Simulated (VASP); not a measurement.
# Al in VASP: single point with PBE

Aim: the single point of Al with PBE.

Program: VASP 6.6.1. These are calculated values, not measurements. Logs are shortened: lines on timing, memory, paths and dates and some standing lists are left out, and cuts for length are marked.

### 1 The cell of the first run

The cell holds a sublattice, 3 atoms: a = 4.003 Å, b = 4.003 Å, c = 4.003 Å, α = 90.00°, β = 90.00°, γ = 90.00°.

### 2 Single point, PBE

Contents of INCAR:

```
SYSTEM = Al
PREC     = Accurate       ! precision mode
ENCUT    = 400            ! plane-wave cutoff, eV
EDIFF    = 1E-6           ! SCF threshold, eV
ISMEAR   = 0              ! smearing method
SIGMA    = 0.1            ! smearing width, eV
LREAL    = .False.        ! projectors in reciprocal space
LASPH    = .True.         ! aspherical terms in the spheres
NELM     = 120            ! most SCF steps
ALGO     = Normal         ! electronic algorithm
ISIF     = 2              ! what is computed and relaxed
LWAVE    = .False.        ! write WAVECAR
LCHARG   = .False.        ! write CHGCAR
GGA      = PE             ! functional
NBANDS   = 12             ! bands
GGA_COMPAT= .False.
```

Contents of KPOINTS:

```
regular mesh
0
Gamma
  8 8 8
  0 0 0
```

Contents of POSCAR:

```
Al
1.0
    4.0027918700      0.0000000000      0.0000000000
    0.0000000000      4.0027918700      0.0000000000
    0.0000000000      0.0000000000      4.0027918700
Al
3
Direct
    0.5000000000      0.5000000000      0.0000000000
    0.0000000000      0.5000000000      0.5000000000
    0.5000000000      0.0000000000      0.5000000000
```

Potentials or basis: VASP PAW PBE potentials, release 64 (Al).

Run with:

```console
$ cat potpaw_PBE.64/Al/POTCAR > POTCAR
$ mpirun -np 1 vasp_std > vasp.out
```

OUTCAR:

```text
SYSTEM = Al
   PREC = Accurate
   ENCUT = 400
   EDIFF = 1E-6
   ISMEAR = 0
   LREAL = .False.
   LASPH = .True.
   NELM = 120
   ISIF = 2
   GGA = PE

 ion  position               nearest neighbor table
   1  0.500  0.500  0.000-   2 2.83   3 2.83   2 2.83   3 2.83   3 2.83   3 2.83   2 2.83   2 2.83

   2  0.000  0.500  0.500-   1 2.83   3 2.83   1 2.83   3 2.83   1 2.83   3 2.83   1 2.83   3 2.83

   3  0.500  0.000  0.500-   1 2.83   2 2.83   1 2.83   1 2.83   2 2.83   1 2.83   2 2.83   2 2.83

  LATTYP: Found a simple cubic cell.
 ALAT       =     4.0027918700

  Lattice vectors:

 A1 = (   4.0027918700,   0.0000000000,   0.0000000000)
 A2 = (   0.0000000000,   4.0027918700,   0.0000000000)
 A3 = (   0.0000000000,   0.0000000000,   4.0027918700)

Analysis of symmetry for initial positions (statically):
=====================================================================
 Subroutine PRICEL returns:
 Original cell was already a primitive cell.

 Routine SETGRP: Setting up the symmetry group for a
 simple cubic supercell.

 Subroutine GETGRP returns: Found 48 space group operations
 (whereof 48 operations were pure point group operations)
 out of a pool of 48 trial point group operations.

The static configuration has the point symmetry O_h .

Analysis of symmetry for dynamics (positions and initial velocities):
=====================================================================
 Subroutine PRICEL returns:
 Original cell was already a primitive cell.

 Routine SETGRP: Setting up the symmetry group for a
 simple cubic supercell.

 Subroutine GETGRP returns: Found 48 space group operations
 (whereof 48 operations were pure point group operations)
 out of a pool of 48 trial point group operations.

The dynamic configuration has the point symmetry O_h .

 Subroutine INISYM returns: Found 48 space group operations
 (whereof 48 operations are pure point group operations),
 and found     1 'primitive' translations

----------------------------------------------------------------------------------------

                                     Primitive cell

  volume of cell :      64.1341

  direct lattice vectors                    reciprocal lattice vectors
     4.002791870  0.000000000  0.000000000     0.249825630  0.000000000  0.000000000
     0.000000000  4.002791870  0.000000000     0.000000000  0.249825630  0.000000000
     0.000000000  0.000000000  4.002791870     0.000000000  0.000000000  0.249825630

  length of vectors
     4.002791870  4.002791870  4.002791870     0.249825630  0.249825630  0.249825630

  position of ions in fractional coordinates (direct lattice)
     0.500000000  0.500000000  0.000000000
     0.000000000  0.500000000  0.500000000
     0.500000000  0.000000000  0.500000000

  ion indices of the primitive-cell ions
   primitive index   ion index
                 1           1
                 2           2
                 3           3

----------------------------------------------------------------------------------------

 KPOINTS: regular mesh

Automatic generation of k-mesh.
 Grid dimensions read from file:
 generate k-points for:    8    8    8

 Generating k-lattice:

  Cartesian coordinates                     Fractional coordinates (reciprocal lattice)
     0.031228204  0.000000000  0.000000000     0.125000000  0.000000000  0.000000000
     0.000000000  0.031228204  0.000000000     0.000000000  0.125000000  0.000000000
     0.000000000  0.000000000  0.031228204     0.000000000  0.000000000  0.125000000

  Length of vectors
     0.031228204  0.031228204  0.031228204

  Shift w.r.t. Gamma in fractional coordinates (k-lattice)
     0.000000000  0.000000000  0.000000000

 Subroutine IBZKPT returns following result:
 ===========================================

 Found     35 irreducible k-points:

 Following reciprocal coordinates:
            Coordinates               Weight
  0.000000  0.000000  0.000000      1.000000
  0.125000  0.000000  0.000000      6.000000
  0.250000  0.000000  0.000000      6.000000
  0.375000  0.000000  0.000000      6.000000
  0.500000  0.000000  0.000000      3.000000
  0.125000  0.125000  0.000000     12.000000
[... 16 lines left out ...]
  0.375000  0.375000  0.125000     24.000000
  0.500000  0.375000  0.125000     24.000000
 [... further k-points ...]
   k-points           NKPTS =     35   k-points in BZ     NKDIM =     35   number of bands    NBANDS=     12
   number of dos      NEDOS =    301   number of ions     NIONS =      3
   total plane-waves  NPLWV =  21952
   dimension x,y,z NGX =    28 NGY =   28 NGZ =   28
   dimension x,y,z NGXF=    56 NGYF=   56 NGZF=   56
   ions per type =               3
   NGX,Y,Z   is equivalent  to a cutoff of  11.63, 11.63, 11.63 a.u.
   NGXF,Y,Z  is equivalent  to a cutoff of  23.26, 23.26, 23.26 a.u.
 SYSTEM =  Al
   PREC   = accura    normal or accurate (medium, high low for compatibility)
   ISTART =      0    job   : 0-new  1-cont  2-samecut
   ICHARG =      2    charge: 1-file 2-atom 10-const
   ISPIN  =      1    spin polarized calculation?
   LNONCOLLINEAR =      F non collinear calculations
   LSORBIT =      F    spin-orbit coupling
   LASPH  =      T    aspherical Exc in radial PAW
   ENCUT  =  400.0 eV  29.40 Ry    5.42 a.u.   6.53  6.53  6.53*2*pi/ulx,y,z
   NELM   =    120;   NELMIN=  2; NELMDL= -5     # of ELM steps
   EDIFF  = 0.1E-05   stopping-criterion for ELM
   LREAL  =      F    real-space projection
   EDIFFG = 0.1E-04   stopping-criterion for IOM
   NSW    =      0    number of steps for IOM
   IBRION =     -1    ionic relax: 0-MD 1-quasi-New 2-CG
   NFREE  =      0    steps in history (QN), initial steepest desc. (CG)
   ISIF   =      2    stress and relaxation
   ISYM   =      2    0-nonsym 1-usesym 2-fastsym
   POTIM  = 0.5000    time-step for ionic-motion
   TEBEG  =    0.0;   TEEND  =   0.0 temperature during run
   PSTRESS=    0.0 pullay stress
   NELECT =       9.0000    total number of electrons
   NUPDOWN=      -1.0000    fix difference up-down
   EMIN   =  10.00;   EMAX   =-10.00  energy-range for DOS
   EFERMI =   0.00;   METHOD = LEGACY
   ISMEAR =     0;   SIGMA  =   0.10  broadening in eV -4-tet -1-fermi 0-gaus
   EFERMI_NEDOS =   21; number of points for ismear=-14 and -15
   IALGO  =     38    algorithm
   IMIX   =      4    mixing-type and parameters
     AMIX     =   0.40;   BMIX     =  1.00
     AMIX_MAG =   1.60;   BMIX_MAG =  1.00
  volume/ion in A,a.u.               =      21.38       144.27
  Fermi-wavevector in a.u.,A,eV,Ry     =   0.850732  1.607650  9.847143  0.723745
  Thomas-Fermi vector in A             =   1.966755
   LORBIT       =      0    0 simple, 1 ext, 2 COOP (PROOUT), +10 PAW based schemes
   GGA     = PE    functional components
   LHFCALC =     F    Hartree Fock is set to
   AEXX    =    0.0000 exact exchange contribution
   IVDW    =     0    specifies the selected vdW correction
   LEPSILON=     F    determine dielectric tensor
   LRPA    =     F    only Hartree local field effects (RPA)
 non-spin polarized calculation
 Gauss-broadening in eV      SIGMA  =   0.10
  energy-cutoff  :      400.00
  volume of cell :       64.13
 maximum number of plane-waves:      1189
 NGX is ok and might be reduce to    28
   NGX = 13   NGY = 13   NGZ = 13

 number of electron       9.0000000 magnetization

 Free energy of the ion-electron system (eV)
  ---------------------------------------------------
  ext. energy  EPLUGINS =         0.00000000
  ---------------------------------------------------
  free energy    TOTEN  =       -10.56947999 eV

  energy without entropy =      -10.56246810  energy(sigma->0) =      -10.56597404

 E-fermi :   5.0825     XC(G=0):  -9.1273

 val. band max:        5.0411141178   @ k =   0.5000   0.3750   0.2500
 cond. band min:       5.1240890544   @ k =   0.0000   0.0000   0.0000
 fundamental gap:      0.0829749366
 Fermi energy:         5.0825164891

 k-point     1 :       0.0000    0.0000    0.0000
  band No.  band energies     occupation
      1      -4.3332      2.00000
      2       4.0427      2.00000
      3       4.0427      2.00000
      4       4.0427      2.00000
      5       5.1241      0.55658
      6       5.1241      0.55658
      7       6.8956      0.00000
      8      12.0422      0.00000
      9      12.0422      0.00000
     10      12.0422      0.00000
     11      12.4424      0.00000
     12      12.4424      0.00000

 k-point     2 :       0.1250    0.0000    0.0000
  band No.  band energies     occupation
      1      -4.1976      2.00000
      2       2.6188      2.00000
      3       4.1619      2.00000
      4       4.1619      2.00000
      5       5.2644      0.01011
      6       6.0725      0.00000
      7       7.7382      0.00000
      8      10.6348      0.00000
      9      10.6348      0.00000
     10      11.2747      0.00000
     11      12.5558      0.00000
     12      13.1475      0.00000

 k-point     3 :       0.2500    0.0000    0.0000
  band No.  band energies     occupation
      1      -3.7990      2.00000
      2       0.9297      2.00000
      3       4.5088      2.00000
      4       4.5088      2.00000
      5       5.6830      0.00000
      6       6.6177      0.00000
      7       9.0738      0.00000
      8       9.0738      0.00000
      9       9.8803      0.00000
     10       9.9593      0.00000
     11      12.1490      0.00000
     12      12.8750      0.00000
[... 286 lines left out ...]
 k-point    23 :       0.3750    0.3750    0.1250
  band No.  band energies     occupation
      1      -1.8839      2.00000
      2       0.5523      2.00000
      3       0.8616      2.00000
      4       3.5229      2.00000
      5       4.7932      1.99996
      6       7.1110      0.00000
      7       7.6150      0.00000
      8       9.4677      0.00000
      9      11.1132      0.00000
     10      11.5519      0.00000
     11      12.1290      0.00000
     12      13.2341      0.00000

 k-point    24 :       0.5000    0.3750    0.1250
  band No.  band energies     occupation
      1      -1.3765      2.00000
      2      -0.0811      2.00000
      3       1.1057      2.00000
      4       2.8908      2.00000
      5       5.2097      0.07200
      6       6.6500      0.00000
      7       7.6162      0.00000
      8       9.9264      0.00000
      9      10.6150      0.00000
     10      11.1517      0.00000
     11      12.1565      0.00000
     12      13.8572      0.00000

 [... further k-points ...]
[... 5 lines left out ...]
  --------------------------------------------------------------------------------------
  -------------------------------------------------------------------------------------
  Total       -1.5517452     -1.5517452     -1.5517452     -0.0000000      0.0000000     -0.0000000
  in kB      -38.7651943    -38.7651943    -38.7651943     -0.0000000      0.0000000     -0.0000000
  external PRESSURE =     -38.7651943 kB  Pullay stress =       0.0000000 kB

 VOLUME and BASIS-vectors are now :
 -----------------------------------------------------------------------------
  energy-cutoff  :      400.00
  volume of cell :       64.13
      direct lattice vectors                 reciprocal lattice vectors
     4.002791870  0.000000000  0.000000000     0.249825630  0.000000000  0.000000000
     0.000000000  4.002791870  0.000000000     0.000000000  0.249825630  0.000000000
     0.000000000  0.000000000  4.002791870     0.000000000  0.000000000  0.249825630

 POSITION                                       TOTAL-FORCE (eV/Angst)
 -----------------------------------------------------------------------------------
      2.00140      2.00140      0.00000         0.000000      0.000000      0.000000
      0.00000      2.00140      2.00140         0.000000      0.000000      0.000000
      2.00140      0.00000      2.00140         0.000000      0.000000      0.000000
 -----------------------------------------------------------------------------------
    total drift:                               -0.000000      0.000000      0.000000

  FREE ENERGIE OF THE ION-ELECTRON SYSTEM (eV)
  ---------------------------------------------------
  free  energy   TOTEN  =       -10.5694799920 eV

  energy  without entropy=      -10.5624680959  energy(sigma->0) =      -10.56597404
```

Run time: 7.4 s. Hardware: 1 thread of Intel Xeon Platinum 8559C (Emerald Rapids), shared host; peak memory 0.15 GiB.

What came out:

| Property | Result |
| --- | --- |
| Free energy | -10.5695 eV |
| Pressure | -3.9 GPa |
